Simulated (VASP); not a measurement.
# InGa3AsP (P-6m2) in VASP: single point with RPBE

Aim: the single point of InGa3AsP with RPBE.

Program: VASP 6.6.1. These are calculated values, not measurements. Logs are shortened: lines on timing, memory, paths and dates and some standing lists are left out, and cuts for length are marked.

## (1) The cell of the first run

Symmetry: P-6m2, No. 187, hexagonal system. The conventional cell has a = 6.421 Å, b = 6.421 Å, c = 3.755 Å, α = 90.00°, β = 90.00°, γ = 120.00°. Within 4.9 Å of In (site symmetry -6m2) lie 3 As at 3.71 Å and 3 P at 3.71 Å and 12 Ga at 3.72 Å and 2 In at 3.75 Å. Ga (site symmetry mm2) has 2 P at 2.59 Å and 2 As at 2.68 Å and 4 Ga at 3.10 to 3.32 Å within 3.4 Å. P (site symmetry -6m2) has 6 Ga at 2.59 Å within 3.4 Å. Within 3.5 Å of As (site symmetry -6m2) lie 6 Ga at 2.68 Å.

## (2) Single point, RPBE

File INCAR:

```
PREC     = Accurate       # precision mode
ENCUT    = 500            # plane-wave cutoff, eV
EDIFF    = 1E-6           # SCF threshold, eV
ISMEAR   = 0              # smearing method
SIGMA    = 0.1            # smearing width, eV
LREAL    = F              # projectors in reciprocal space
LASPH    = T              # aspherical terms in the spheres
NELM     = 120            # most SCF steps
ALGO     = Normal         # electronic algorithm
ISIF     = 2              # what is computed and relaxed
LWAVE    = F              # write WAVECAR
LCHARG   = T              # write CHGCAR
GGA      = RP             # functional
LELF     = T              # ELF
LVHAR    = T            
NBANDS   = 40             # bands
GGA_COMPAT= F
```

File KPOINTS:

```
regular mesh
0
Gamma
  6 6 10
```

File POSCAR:

```
InGa3AsP
1.0
    6.4207092012      0.0000000000      0.0000000000
   -3.2103546006      5.5604972785      0.0000000000
    0.0000000000      0.0000000000      3.7547307492
In Ga P As
1 3 1 1
Direct
    0.6666666667      0.3333333333      0.0000000000
    0.6778327941      0.8389163970      0.5000000000
    0.1610836030      0.8389163970      0.5000000000
    0.1610836030      0.3221672059      0.5000000000
    0.0000000000      0.0000000000      0.0000000000
    0.3333333333      0.6666666667      0.0000000000
```

Potentials or basis: VASP PAW PBE potentials, release 64 (In_d, Ga_d, P, As).

Started as:

```
$ cat potpaw_PBE.64/In_d/POTCAR potpaw_PBE.64/Ga_d/POTCAR potpaw_PBE.64/P/POTCAR potpaw_PBE.64/As/POTCAR > POTCAR
$ mpirun -np 1 vasp_std > vasp.out
```

OUTCAR:

```text
PREC = Accurate
   ENCUT = 500
   EDIFF = 1E-6
   ISMEAR = 0
   LREAL = F
   LASPH = T
   NELM = 120
   ISIF = 2
   GGA = RP

 ion  position               nearest neighbor table
   1  0.667  0.333  0.000-
   2  0.678  0.839  0.500-   5 2.59   5 2.59   6 2.68   6 2.68
   3  0.161  0.839  0.500-   5 2.59   5 2.59   6 2.68   6 2.68
   4  0.161  0.322  0.500-   5 2.59   5 2.59   6 2.68   6 2.68
   5  0.000  0.000  0.000-   4 2.59   4 2.59   2 2.59   2 2.59   3 2.59   3 2.59
   6  0.333  0.667  0.000-   3 2.68   3 2.68   4 2.68   4 2.68   2 2.68   2 2.68

  LATTYP: Found a hexagonal cell.
 ALAT       =     6.4207092012
 C/A-ratio  =     0.5847844267

  Lattice vectors:

 A1 = (   6.4207092012,   0.0000000000,   0.0000000000)
 A2 = (  -3.2103546006,   5.5604972785,   0.0000000000)
 A3 = (   0.0000000000,   0.0000000000,   3.7547307492)

Analysis of symmetry for initial positions (statically):
=====================================================================
 Subroutine PRICEL returns:
 Original cell was already a primitive cell.

 Routine SETGRP: Setting up the symmetry group for a
 hexagonal supercell.

 Subroutine GETGRP returns: Found 12 space group operations
 (whereof 12 operations were pure point group operations)
 out of a pool of 24 trial point group operations.

The static configuration has the point symmetry D_3h.

Analysis of symmetry for dynamics (positions and initial velocities):
=====================================================================
 Subroutine PRICEL returns:
 Original cell was already a primitive cell.

 Routine SETGRP: Setting up the symmetry group for a
 hexagonal supercell.

 Subroutine GETGRP returns: Found 12 space group operations
 (whereof 12 operations were pure point group operations)
 out of a pool of 24 trial point group operations.

The dynamic configuration has the point symmetry D_3h.

 Subroutine INISYM returns: Found 12 space group operations
 (whereof 12 operations are pure point group operations),
 and found     1 'primitive' translations

----------------------------------------------------------------------------------------

                                     Primitive cell

  volume of cell :     134.0527

  direct lattice vectors                    reciprocal lattice vectors
     6.420709201  0.000000000  0.000000000     0.155746035  0.089920015  0.000000000
    -3.210354601  5.560497278  0.000000000     0.000000000  0.179840030  0.000000000
     0.000000000  0.000000000  3.754730749     0.000000000  0.000000000  0.266330682

  length of vectors
     6.420709201  6.420709201  3.754730749     0.179840030  0.179840030  0.266330682

  position of ions in fractional coordinates (direct lattice)
     0.666666667  0.333333333  0.000000000
     0.677832794  0.838916397  0.500000000
     0.161083603  0.838916397  0.500000000
     0.161083603  0.322167206  0.500000000
     0.000000000  0.000000000  0.000000000
     0.333333333  0.666666667  0.000000000

  ion indices of the primitive-cell ions
   primitive index   ion index
                 1           1
                 2           2
                 3           3
                 4           4
                 5           5
                 6           6

----------------------------------------------------------------------------------------

 KPOINTS: regular mesh

Automatic generation of k-mesh.
 Grid dimensions read from file:
 generate k-points for:    6    6   10

 Generating k-lattice:

  Cartesian coordinates                     Fractional coordinates (reciprocal lattice)
     0.025957673  0.014986669  0.000000000     0.166666667  0.000000000  0.000000000
     0.000000000  0.029973338  0.000000000     0.000000000  0.166666667  0.000000000
     0.000000000  0.000000000  0.026633068     0.000000000  0.000000000  0.100000000

  Length of vectors
     0.029973338  0.029973338  0.026633068

  Shift w.r.t. Gamma in fractional coordinates (k-lattice)
     0.000000000  0.000000000  0.000000000

 Subroutine IBZKPT returns following result:
 ===========================================

 Found     42 irreducible k-points:

 Following reciprocal coordinates:
            Coordinates               Weight
  0.000000  0.000000  0.000000      1.000000
  0.166667 -0.000000  0.000000      6.000000
  0.333333  0.000000  0.000000      6.000000
  0.500000  0.000000  0.000000      3.000000
  0.166667  0.166667  0.000000      6.000000
  0.333333  0.166667  0.000000     12.000000
[... 16 lines left out ...]
  0.166667 -0.000000  0.300000     12.000000
  0.333333  0.000000  0.300000     12.000000
 [... further k-points ...]
   k-points           NKPTS =     42   k-points in BZ     NKDIM =     42   number of bands    NBANDS=     40
   number of dos      NEDOS =    301   number of ions     NIONS =      6
   total plane-waves  NPLWV =  64512
   dimension x,y,z NGX =    48 NGY =   48 NGZ =   28
   dimension x,y,z NGXF=    96 NGYF=   96 NGZF=   56
   ions per type =               1   3   1   1
   NGX,Y,Z   is equivalent  to a cutoff of  12.43, 12.43, 12.40 a.u.
   NGXF,Y,Z  is equivalent  to a cutoff of  24.86, 24.86, 24.79 a.u.
 SYSTEM =  unknown system
   PREC   = accura    normal or accurate (medium, high low for compatibility)
   ISTART =      0    job   : 0-new  1-cont  2-samecut
   ICHARG =      2    charge: 1-file 2-atom 10-const
   ISPIN  =      1    spin polarized calculation?
   LNONCOLLINEAR =      F non collinear calculations
   LSORBIT =      F    spin-orbit coupling
   LASPH  =      T    aspherical Exc in radial PAW
   ENCUT  =  500.0 eV  36.75 Ry    6.06 a.u.  11.71 11.71  6.85*2*pi/ulx,y,z
   NELM   =    120;   NELMIN=  2; NELMDL= -5     # of ELM steps
   EDIFF  = 0.1E-05   stopping-criterion for ELM
   LREAL  =      F    real-space projection
[... 7 lines left out ...]
   TEBEG  =    0.0;   TEEND  =   0.0 temperature during run
   PSTRESS=    0.0 pullay stress
   NELECT =      62.0000    total number of electrons
   NUPDOWN=      -1.0000    fix difference up-down
   EMIN   =  10.00;   EMAX   =-10.00  energy-range for DOS
   EFERMI =   0.00;   METHOD = LEGACY
   ISMEAR =     0;   SIGMA  =   0.10  broadening in eV -4-tet -1-fermi 0-gaus
   EFERMI_NEDOS =   21; number of points for ismear=-14 and -15
   IALGO  =     38    algorithm
   IMIX   =      4    mixing-type and parameters
     AMIX     =   0.40;   BMIX     =  1.00
     AMIX_MAG =   1.60;   BMIX_MAG =  1.00
  volume/ion in A,a.u.               =      22.34       150.77
  Fermi-wavevector in a.u.,A,eV,Ry     =   1.266039  2.392466 21.808146  1.602854
  Thomas-Fermi vector in A             =   2.399260
   LORBIT       =      0    0 simple, 1 ext, 2 COOP (PROOUT), +10 PAW based schemes
   GGA     = RP    functional components
   LHFCALC =     F    Hartree Fock is set to
   AEXX    =    0.0000 exact exchange contribution
   IVDW    =     0    specifies the selected vdW correction
   LEPSILON=     F    determine dielectric tensor
   LRPA    =     F    only Hartree local field effects (RPA)
 non-spin polarized calculation
 Gauss-broadening in eV      SIGMA  =   0.10
  energy-cutoff  :      500.00
  volume of cell :      134.05
 maximum number of plane-waves:      3433
 NGX is ok and might be reduce to    48

 number of electron      62.0000025 magnetization

 Free energy of the ion-electron system (eV)
  ---------------------------------------------------
  ext. energy  EPLUGINS =         0.00000000
  ---------------------------------------------------
  free energy    TOTEN  =       -18.53575871 eV

  energy without entropy =      -18.52843598  energy(sigma->0) =      -18.53209735

 E-fermi :   5.5029     XC(G=0):  -9.9443

 val. band max:        5.4911791123   @ k =   0.1667  -0.0000   0.2000
 cond. band min:       5.5720128492   @ k =   0.0000   0.0000   0.4000
 fundamental gap:      0.0808337369
 Fermi energy:         5.5029336578

 k-point     1 :       0.0000    0.0000    0.0000
  band No.  band energies     occupation
      1      -9.7540      2.00000
      2      -9.6356      2.00000
      3      -9.6356      2.00000
      4      -9.6276      2.00000
      5      -9.5939      2.00000
      6      -9.5870      2.00000
[... 32 lines left out ...]
     39      10.5471      0.00000
     40      10.6787      0.00000

 k-point     2 :       0.1667   -0.0000    0.0000
  band No.  band energies     occupation
      1      -9.7418      2.00000
      2      -9.6339      2.00000
      3      -9.6266      2.00000
      4      -9.6218      2.00000
      5      -9.5939      2.00000
      6      -9.5892      2.00000
[... 32 lines left out ...]
     39      10.3381      0.00000
     40      10.5464      0.00000

 k-point     3 :       0.3333    0.0000    0.0000
  band No.  band energies     occupation
      1      -9.7123      2.00000
      2      -9.6309      2.00000
      3      -9.6125      2.00000
      4      -9.6077      2.00000
      5      -9.6035      2.00000
      6      -9.5866      2.00000
[... 32 lines left out ...]
     39       9.5896      0.00000
     40      10.8312      0.00000

 k-point     4 :       0.5000    0.0000    0.0000
  band No.  band energies     occupation
      1      -9.6912      2.00000
      2      -9.6298      2.00000
      3      -9.6277      2.00000
      4      -9.5980      2.00000
      5      -9.5882      2.00000
      6      -9.5831      2.00000
[... 32 lines left out ...]
     39       9.7725      0.00000
     40      11.0976      0.00000
[... 772 lines left out ...]
     39      11.8902      0.00000
     40      11.8927      0.00000

 k-point    23 :       0.1667   -0.0000    0.3000
  band No.  band energies     occupation
      1      -9.7214      2.00000
      2      -9.6969      2.00000
      3      -9.6305      2.00000
      4      -9.6232      2.00000
      5      -9.5812      2.00000
      6      -9.5762      2.00000
[... 32 lines left out ...]
     39      11.1097      0.00000
     40      11.6793      0.00000

 k-point    24 :       0.3333    0.0000    0.3000
  band No.  band energies     occupation
      1      -9.7001      2.00000
      2      -9.6770      2.00000
      3      -9.6273      2.00000
      4      -9.6004      2.00000
      5      -9.5934      2.00000
      6      -9.5857      2.00000
[... 32 lines left out ...]
     39      10.1393      0.00000
     40      11.1228      0.00000

 [... further k-points ...]

------------------------ aborting loop because EDIFF is reached ----------------------------------------

  FORCE on cell =-STRESS in cart. coord.  units (eV):
  Direction    XX          YY          ZZ          XY          YZ          ZX
  --------------------------------------------------------------------------------------
  -------------------------------------------------------------------------------------
  Total        1.2427961      1.2427961      1.5263217     -0.0000000      0.0000000      0.0000000
  in kB       14.8537127     14.8537127     18.2423691     -0.0000000      0.0000000      0.0000000
  external PRESSURE =      15.9832648 kB  Pullay stress =       0.0000000 kB

 VOLUME and BASIS-vectors are now :
 -----------------------------------------------------------------------------
  energy-cutoff  :      500.00
  volume of cell :      134.05
      direct lattice vectors                 reciprocal lattice vectors
     6.420709201  0.000000000  0.000000000     0.155746035  0.089920015  0.000000000
    -3.210354601  5.560497278  0.000000000     0.000000000  0.179840030  0.000000000
     0.000000000  0.000000000  3.754730749     0.000000000  0.000000000  0.266330682

 POSITION                                       TOTAL-FORCE (eV/Angst)
 -----------------------------------------------------------------------------------
      3.21035      1.85350      0.00000        -0.000000      0.000000      0.000000
      1.65895      4.66479      1.87737         0.000007      0.000004     -0.000000
     -1.65895      4.66479      1.87737        -0.000007      0.000004     -0.000000
      0.00000      1.79141      1.87737         0.000000     -0.000008      0.000000
      0.00000      0.00000      0.00000        -0.000000      0.000000      0.000000
     -0.00000      3.70700      0.00000         0.000000      0.000000      0.000000
 -----------------------------------------------------------------------------------
    total drift:                               -0.000001      0.000000      0.000000

  FREE ENERGIE OF THE ION-ELECTRON SYSTEM (eV)
  ---------------------------------------------------
  free  energy   TOTEN  =       -18.5357587133 eV

  energy  without entropy=      -18.5284359788  energy(sigma->0) =      -18.53209735
```

Wall time 5.2 min (1 thread of AMD EPYC 7R13, shared host); peak memory 0.38 GiB.

What came out:

```
Free energy            : -18.5358 eV
Pressure               : 1.6 GPa
Band gap on the k mesh : zero (bands 31 and 32 overlap by 2.22 eV)
```

Stress tensor (GPa, compression positive):
```
1.49 0.00 0.00
0.00 1.49 0.00
0.00 0.00 1.82
```

Caveat: the PAW data sets were made with another functional, which shifts forces and pressure a little; spin-orbit coupling is left out, which moves the levels of the heavy elements.

The gap in the log of VASP goes by the Fermi energy; the results here count the filled bands.